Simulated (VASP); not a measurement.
# AlNi (Pm-3m) in VASP: further runs, part 2 of 2

VASP 6.6.1. The steps go on from the part before.

## Step 3: Single point, r2SCAN+rVV10

This run uses another cell than the first one, of 11.70 Å³/atom.

Input file POSCAR:

```
AlNi
1.0
    2.8600000000      0.0000000000      0.0000000000
    0.0000000000      2.8600000000      0.0000000000
    0.0000000000      0.0000000000      2.8600000000
Ni Al
1 1
Direct
    0.0000000000      0.0000000000      0.0000000000
    0.5000000000      0.5000000000      0.5000000000
```

Input file INCAR.step1:

```
ALGO = Normal
EDIFF = 1E-5
ENCUT = 660
GGA = PE
GGA_COMPAT = F
ISMEAR = 0
LASPH = T
LCHARG = F
LREAL = F
LWAVE = T
NBANDS = 14
NELM = 120
PREC = Accurate
SIGMA = 0.1
```

Input file INCAR.step2:

```
ALGO = Normal
BPARAM = 11.95
CPARAM = 0.0093
EDIFF = 1E-6
ENCUT = 660
GGA_COMPAT = F
ISIF = 2
ISMEAR = 0
ISTART = 1
IVDW_NL = 2
LASPH = T
LCHARG = F
LMIXTAU = T
LREAL = F
LUSE_VDW = T
LWAVE = F
METAGGA = R2SCAN
NBANDS = 14
NELM = 120
PREC = Accurate
SIGMA = 0.1
```

Input file KPOINTS:

```
k-points
0
Gamma
  6 6 6
```

Potentials or basis: VASP PAW PBE potentials, release 64 (Ni, Al).

Launch:

```sh
cat potpaw_PBE.64/Ni/POTCAR potpaw_PBE.64/Al/POTCAR > POTCAR
cp INCAR.step1 INCAR
mpirun -np 1 vasp_std > vasp.out
cp INCAR.step2 INCAR
mpirun -np 1 vasp_std > vasp.out
```

OUTCAR:

```text
BPARAM = 11.95
   EDIFF = 1E-6
   ENCUT = 660
   ISIF = 2
   ISMEAR = 0
   ISTART = 1
   IVDW_NL = 2
   LASPH = T
   LREAL = F
   METAGGA = R2SCAN
   NELM = 120
   PREC = Accurate

 ion  position               nearest neighbor table
   1  0.000  0.000  0.000-   2 2.48   2 2.48   2 2.48   2 2.48   2 2.48   2 2.48   2 2.48   2 2.48

   2  0.500  0.500  0.500-   1 2.48   1 2.48   1 2.48   1 2.48   1 2.48   1 2.48   1 2.48   1 2.48

  LATTYP: Found a simple cubic cell.
 ALAT       =     2.8600000000

  Lattice vectors:

 A1 = (   2.8600000000,   0.0000000000,   0.0000000000)
 A2 = (   0.0000000000,   2.8600000000,   0.0000000000)
 A3 = (   0.0000000000,   0.0000000000,   2.8600000000)

Analysis of symmetry for initial positions (statically):
=====================================================================
 Subroutine PRICEL returns:
 Original cell was already a primitive cell.

 Routine SETGRP: Setting up the symmetry group for a
 simple cubic supercell.

 Subroutine GETGRP returns: Found 48 space group operations
 (whereof 48 operations were pure point group operations)
 out of a pool of 48 trial point group operations.

The static configuration has the point symmetry O_h .

Analysis of symmetry for dynamics (positions and initial velocities):
=====================================================================
 Subroutine PRICEL returns:
 Original cell was already a primitive cell.

 Routine SETGRP: Setting up the symmetry group for a
 simple cubic supercell.

 Subroutine GETGRP returns: Found 48 space group operations
 (whereof 48 operations were pure point group operations)
 out of a pool of 48 trial point group operations.

The dynamic configuration has the point symmetry O_h .

 Subroutine INISYM returns: Found 48 space group operations
 (whereof 48 operations are pure point group operations),
 and found     1 'primitive' translations

----------------------------------------------------------------------------------------

                                     Primitive cell

  volume of cell :      23.3937

  direct lattice vectors                    reciprocal lattice vectors
     2.860000000  0.000000000  0.000000000     0.349650350  0.000000000  0.000000000
     0.000000000  2.860000000  0.000000000     0.000000000  0.349650350  0.000000000
     0.000000000  0.000000000  2.860000000     0.000000000  0.000000000  0.349650350

  length of vectors
     2.860000000  2.860000000  2.860000000     0.349650350  0.349650350  0.349650350

  position of ions in fractional coordinates (direct lattice)
     0.000000000  0.000000000  0.000000000
     0.500000000  0.500000000  0.500000000

  ion indices of the primitive-cell ions
   primitive index   ion index
                 1           1
                 2           2

----------------------------------------------------------------------------------------

 KPOINTS: k-points

Automatic generation of k-mesh.
 Grid dimensions read from file:
 generate k-points for:    6    6    6

 Generating k-lattice:

  Cartesian coordinates                     Fractional coordinates (reciprocal lattice)
[... 38 lines left out ...]
   number of dos      NEDOS =    301   number of ions     NIONS =      2
   total plane-waves  NPLWV =  13824
   dimension x,y,z NGX =    24 NGY =   24 NGZ =   24
   dimension x,y,z NGXF=    48 NGYF=   48 NGZF=   48
   ions per type =               1   1
   NGX,Y,Z   is equivalent  to a cutoff of  13.95, 13.95, 13.95 a.u.
   NGXF,Y,Z  is equivalent  to a cutoff of  27.90, 27.90, 27.90 a.u.
 SYSTEM =  unknown system
   PREC   = accura    normal or accurate (medium, high low for compatibility)
   ISTART =      1    job   : 0-new  1-cont  2-samecut
   ICHARG =      0    charge: 1-file 2-atom 10-const
   ISPIN  =      1    spin polarized calculation?
   LNONCOLLINEAR =      F non collinear calculations
   LSORBIT =      F    spin-orbit coupling
   LASPH  =      T    aspherical Exc in radial PAW
   ENCUT  =  660.0 eV  48.51 Ry    6.96 a.u.   5.99  5.99  5.99*2*pi/ulx,y,z
   NELM   =    120;   NELMIN=  2; NELMDL=  0     # of ELM steps
   EDIFF  = 0.1E-05   stopping-criterion for ELM
   LREAL  =      F    real-space projection
   EDIFFG = 0.1E-04   stopping-criterion for IOM
   NSW    =      0    number of steps for IOM
   IBRION =     -1    ionic relax: 0-MD 1-quasi-New 2-CG
   NFREE  =      0    steps in history (QN), initial steepest desc. (CG)
   ISIF   =      2    stress and relaxation
   ISYM   =      2    0-nonsym 1-usesym 2-fastsym
   POTIM  = 0.5000    time-step for ionic-motion
   TEBEG  =    0.0;   TEEND  =   0.0 temperature during run
   PSTRESS=    0.0 pullay stress
   NELECT =      13.0000    total number of electrons
   NUPDOWN=      -1.0000    fix difference up-down
   EMIN   =  10.00;   EMAX   =-10.00  energy-range for DOS
   EFERMI =   0.00;   METHOD = LEGACY
   ISMEAR =     0;   SIGMA  =   0.10  broadening in eV -4-tet -1-fermi 0-gaus
   EFERMI_NEDOS =   21; number of points for ismear=-14 and -15
   IALGO  =     38    algorithm
   IMIX   =      4    mixing-type and parameters
     AMIX     =   0.40;   BMIX     =  1.00
     AMIX_MAG =   1.60;   BMIX_MAG =  1.00
  volume/ion in A,a.u.               =      11.70        78.93
  Fermi-wavevector in a.u.,A,eV,Ry     =   1.345932  2.543443 24.647417  1.811534
  Thomas-Fermi vector in A             =   2.473805
   LORBIT       =      0    0 simple, 1 ext, 2 COOP (PROOUT), +10 PAW based schemes
   METAGGA = R2SCAN    functional components
   LHFCALC =     F    Hartree Fock is set to
   AEXX    =    0.0000 exact exchange contribution
   IVDW_NL    =     2    kernel type
   BPARAM     =11.9500
   IVDW    =     0    specifies the selected vdW correction
   LEPSILON=     F    determine dielectric tensor
   LRPA    =     F    only Hartree local field effects (RPA)
 non-spin polarized calculation
 Gauss-broadening in eV      SIGMA  =   0.10
  energy-cutoff  :      660.00
  volume of cell :       23.39
 maximum number of plane-waves:       922
 NGX is ok and might be reduce to    24

 number of electron      13.0000010 magnetization

 Free energy of the ion-electron system (eV)
  ---------------------------------------------------
  ext. energy  EPLUGINS =         0.00000000
  ---------------------------------------------------
  free energy    TOTEN  =       -19.72373405 eV

  energy without entropy =      -19.71711620  energy(sigma->0) =      -19.72042513

 E-fermi :  10.2373     XC(G=0): -13.1465

 val. band max:       10.2280267251   @ k =   0.3333   0.1667   0.0000
 cond. band min:      10.5365656559   @ k =   0.3333   0.1667   0.1667
 fundamental gap:      0.3085389309
 Fermi energy:        10.2372705209

 k-point     1 :       0.0000    0.0000    0.0000
  band No.  band energies     occupation
      1      -1.7217      2.00000
      2       6.6987      2.00000
      3       6.6987      2.00000
      4       8.5012      2.00000
      5       8.5012      2.00000
      6       8.5012      2.00000
      7      16.1507      0.00000
      8      16.1507      0.00000
      9      16.1507      0.00000
     10      18.6283      0.00000
     11      18.6283      0.00000
     12      25.6052      0.00000
     13      32.4583      0.00000
     14      32.4583      0.00000
[... 309 lines left out ...]
      1       5.7513      2.00000
      2       5.7513      2.00000
      3       5.7513      2.00000
      4       9.1229      2.00000
      5       9.1229      2.00000
      6      12.1734      0.00000
      7      12.1734      0.00000
      8      12.1734      0.00000
      9      14.8382      0.00000
     10      14.8879      0.00000
     11      14.8879      0.00000
     12      14.8879      0.00000
     13      18.6672      0.00000
     14      39.4789      0.00000

------------------------ aborting loop because EDIFF is reached ----------------------------------------

  FORCE on cell =-STRESS in cart. coord.  units (eV):
  Direction    XX          YY          ZZ          XY          YZ          ZX
  --------------------------------------------------------------------------------------
  -------------------------------------------------------------------------------------
  Total       -0.0504505     -0.0504505     -0.0504505     -0.0000000     -0.0000000      0.0000000
  in kB       -3.4552355     -3.4552355     -3.4552355     -0.0000000     -0.0000000      0.0000000
  external PRESSURE =      -3.4552355 kB  Pullay stress =       0.0000000 kB

 VOLUME and BASIS-vectors are now :
 -----------------------------------------------------------------------------
  energy-cutoff  :      660.00
  volume of cell :       23.39
      direct lattice vectors                 reciprocal lattice vectors
     2.860000000  0.000000000  0.000000000     0.349650350  0.000000000  0.000000000
     0.000000000  2.860000000  0.000000000     0.000000000  0.349650350  0.000000000
     0.000000000  0.000000000  2.860000000     0.000000000  0.000000000  0.349650350

 POSITION                                       TOTAL-FORCE (eV/Angst)
 -----------------------------------------------------------------------------------
      0.00000      0.00000      0.00000         0.000000      0.000000      0.000000
      1.43000      1.43000      1.43000         0.000000      0.000000      0.000000
 -----------------------------------------------------------------------------------
    total drift:                                0.000000      0.000000      0.000000

  FREE ENERGIE OF THE ION-ELECTRON SYSTEM (eV)
  ---------------------------------------------------
  free  energy   TOTEN  =       -19.7237340487 eV

  energy  without entropy=      -19.7171162049  energy(sigma->0) =      -19.72042513
```

OSZICAR.step1:

```text
N       E                     dE             d eps       ncg     rms          rms(c)
DAV:   1     0.456551814332E+02    0.45655E+02   -0.63927E+03   568   0.117E+03
DAV:   2    -0.982145143511E+01   -0.55477E+02   -0.50240E+02   572   0.199E+02
DAV:   3    -0.119503101501E+02   -0.21289E+01   -0.20990E+01   680   0.419E+01
DAV:   4    -0.119800193892E+02   -0.29709E-01   -0.29698E-01   692   0.427E+00
DAV:   5    -0.119808912005E+02   -0.87181E-03   -0.87179E-03   710   0.831E-01    0.121E+01
DAV:   6    -0.137373538493E+02   -0.17565E+01   -0.44198E+01   638   0.944E+01    0.155E+01
DAV:   7    -0.105217950181E+02    0.32156E+01   -0.13404E+01   656   0.565E+01    0.947E-01
DAV:   8    -0.105106339740E+02    0.11161E-01   -0.23785E-01   692   0.519E+00    0.971E-01
DAV:   9    -0.104973287176E+02    0.13305E-01   -0.37421E-02   702   0.253E+00    0.168E-01
DAV:  10    -0.104971701286E+02    0.15859E-03   -0.58189E-04   708   0.278E-01    0.853E-02
DAV:  11    -0.104971575976E+02    0.12531E-04   -0.61683E-05   716   0.107E-01    0.958E-03
DAV:  12    -0.104971573893E+02    0.20830E-06   -0.15317E-06   322   0.107E-02
   1 F= -.10497157E+02 E0= -.10493650E+02  d E =-.701522E-02
```

Run time: 30 s. Hardware: 1 thread of Intel Xeon 8481C, shared host; peak memory 0.22 GiB.

Results:

```
Free energy            : -19.7237 eV
Pressure               : -0.3 GPa
Band gap on the k mesh : zero (an odd number of electrons rules out a gap without spin polarisation)
```

Caveat: the k points lie up to 0.37 Å⁻¹ apart, too coarse for converged energies and pressures of a metal; the PAW data sets were made with another functional, which shifts forces and pressure a little. Spin polarisation is off, so any magnetic state and its effect on volume and gap are missing.

The gap in the log of VASP goes by the Fermi energy; the results here count the filled bands.